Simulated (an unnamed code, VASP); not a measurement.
One calculation of Al, two programs

File INCAR:

```
SYSTEM = Al
ALGO = Normal
EDIFF = 1E-6
ENCUT = 500
GGA = PE
GGA_COMPAT = .FALSE.
ISIF = 2
ISMEAR = 1
LASPH = .TRUE.
LCHARG = .FALSE.
LREAL = .FALSE.
LWAVE = .FALSE.
NBANDS = 8
NELM = 120
PREC = Accurate
SIGMA = 0.05
```

File KPOINTS:

```
k-points
0
G
  14 14 14
  0 0 0
```

File POSCAR:

```
Al
1.0
    0.0000000000      2.0248050000      2.0248050000
    2.0248050000      0.0000000000      2.0248050000
    2.0248050000      2.0248050000      0.0000000000
Al
1
Direct
    0.0000000000      0.0000000000      0.0000000000
```

Input for the unnamed code:

```yaml
crystal:
  lattice:
    bravais: fcc
    a: 4.04961
  space_group: 225
  atoms:
    - { symbol: Al, position: [0.0, 0.0, 0.0] }
  reduce_to_primitive: true
basis:
  ecutwfc: 550.0
kpoints:
  mp_grid:
    grid: [14, 14, 14]
hamiltonian:
  xc: pbe
  pseudopotentials:
    kind: paw
scf:
  occupations:
    method: methfessel_paxton
    width: 0.05
output:
  stress: true
```

Alike in both runs: task single point; functional PBE; k mesh 14 × 14 × 14; occupations methfessel-paxton of order 1, width 0.05 eV; no spin polarisation.

```csv
,VASP,unnamed code
version,VASP 6.6.1,unnamed code
potentials or method,"VASP PAW PBE potentials, release 64 (Al), cutoff 500 eV","plane waves, PAW"
valence electrons in the cell,3,3
```

|  | VASP | unnamed code | unnamed code less VASP |
| --- | --- | --- | --- |
| pressure (GPa) | -0.8 | -0.8 | +0.03 |

With one functional, cell and mesh, what is left measures potentials, basis and numerics.
